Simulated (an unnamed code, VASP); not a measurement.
Two plane-wave programs on ReBi2

The input INCAR:

```
SYSTEM = ReBi2
PREC     = Accurate       ! precision mode
ENCUT    = 600            ! plane-wave cutoff, eV
EDIFF    = 1E-6           ! SCF threshold, eV
ISMEAR   = 0              ! smearing method
SIGMA    = 0.1            ! smearing width, eV
LREAL    = .FALSE.        ! projectors in reciprocal space
LASPH    = .TRUE.         ! aspherical terms in the spheres
NELM     = 80             ! most SCF steps
ALGO     = Fast           ! electronic algorithm
ISIF     = 3              ! what is computed and relaxed
LWAVE    = .FALSE.        ! write WAVECAR
LCHARG   = .FALSE.        ! write CHGCAR
GGA      = PE             ! functional
IBRION   = 2              ! ionic algorithm
NSW      = 100            ! ionic steps
EDIFFG   = -0.01          ! ionic threshold
```

Contents of KPOINTS:

```
Automatic mesh
0
G
  6 6 6
  0 0 0
```

Contents of POSCAR:

```
ReBi2
1.0
    5.9565342927      0.0000000000      0.0000000000
    0.0000000000      5.9565342927      0.0000000000
    0.0000000000      0.0000000000      5.9565342927
Re Bi
2 4
Direct
    0.0000000000      0.0000000000      0.0000000000
    0.5000000000      0.5000000000      0.5000000000
    0.2500000000      0.2500000000      0.2500000000
    0.2500000000      0.7500000000      0.7500000000
    0.7500000000      0.7500000000      0.2500000000
    0.7500000000      0.2500000000      0.7500000000
```

Input for the unnamed code:

```yaml
crystal:
  lattice:
    - [5.9565342927, 0.0, 0.0]
    - [0.0, 5.9565342927, 0.0]
    - [0.0, 0.0, 5.9565342927]
  atoms:
    - { symbol: Re, position: [0.0, 0.0, 0.0] }
    - { symbol: Re, position: [0.5, 0.5, 0.5] }
    - { symbol: Bi, position: [0.25, 0.25, 0.25] }
    - { symbol: Bi, position: [0.25, 0.75, 0.75] }
    - { symbol: Bi, position: [0.75, 0.75, 0.25] }
    - { symbol: Bi, position: [0.75, 0.25, 0.75] }
basis:
  ecutwfc: 420
kpoints:
  mp_grid: { grid: [6, 6, 6] }
hamiltonian:
  xc: pbe
scf:
  occupations: { method: gaussian, width: 0.1 }
output:
  forces: true
  stress: true
  eigenvalues: true
relax:
  adjacent_minimum: "off"
  f_tol: 0.01
  max_steps: 80
  cell: { stress_tol: 0.05 }
```

Alike in both runs: task relaxation of cell and atoms; functional PBE; k mesh 6 × 6 × 6; occupations gaussian, width 0.1 eV; no spin polarisation.

```csv
,VASP,unnamed code
version,VASP 6.6.1,unnamed code
potentials or method,"VASP PAW PBE potentials, release 64 (Re, Bi_d)","scalar-relativistic, plane waves, PAW"
plane-wave cutoff (eV),600,420
valence electrons in the cell,74,90
```

```csv
,VASP,unnamed code,unnamed code less VASP
"gap on the k mesh at the Fermi level, each at its own relaxed structure (eV)",none,none,-
relaxed volume (Å³/atom),35.33,35.35,+0.015
relaxed length of the cell vector where the two differ most in proportion (Å),5.963,5.964,+0.0008
```

A gap of «none» marks a metal or a gap that the smearing closes. VASP's potentials hold 74 valence electrons a cell and the unnamed code's 90, so a difference there can come from the potentials and not from the codes.

Neither program's run includes spin-orbit coupling.

Cost of the runs:

|  | unnamed code | VASP |
| --- | --- | --- |
| wall time | 60 s | not given |
| run on | 1 thread | 1 core |
| processor | Arm Neoverse V2 | AMD EPYC 7R13 (Zen 3) |
| launch command | `dft run input.yaml --threads 1 --pin off --max-ram 2560MiB --backend cpu --events-out ev --progress --plain --runs-dir out` | `mpirun -np 1 vasp_std > vasp.out` |

Each run was timed once on a host shared with other jobs, which can slow it. The unnamed code's time covers its whole relaxation, of 4 steps. The unnamed code was a development build.
